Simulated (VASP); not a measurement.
GaN:

```
Ga N
1.0
     0.00000    2.10852    2.10852
     2.10852    0.00000    2.10852
     2.10852    2.10852    0.00000
Ga N
1 1
Direct
  0.50000 0.50000 0.50000
  0.00000 0.00000 0.00000
```

Base run:

```yaml
Program: VASP 6.6.1
Functional: PBEsol
Potentials_or_basis: VASP PAW PBE potentials, release 64 (Ga_d, N)
Cutoff: 600 eV
k_mesh: 10 × 10 × 10
Occupations: gaussian, width 0.01 eV
Spin: no spin polarisation
```

Its results: band gap on the k mesh 0.58 eV (least direct gap 2.84 eV); pressure 0.6 GPa.

Question: The run is repeated on the same cell with these changes: functional from PBEsol to r2SCAN; cutoff from 600 eV to 660 eV; k mesh from 10 × 10 × 10 to 6 × 6 × 6. What comes out?

Answer: Band gap on the k mesh 1.13 eV (least direct gap 3.40 eV); pressure 1.1 GPa.

Several settings changed at once.

Caveats: some runs use coarse meshes; the PAW data sets were made with another functional, which shifts forces and pressure a little.

A k mesh can miss the band edges.

Wall-clock times with 2 atoms in the input: PBEsol single point, 14 s; r2SCAN single point, 40 s. They ran on one MPI rank of AMD EPYC 7R13 (Zen 3). Launch command: `mpirun -np 1 vasp_std > vasp.out`. The times give a sense of scale, and aren't a controlled comparison. The hosts were shared with other jobs.
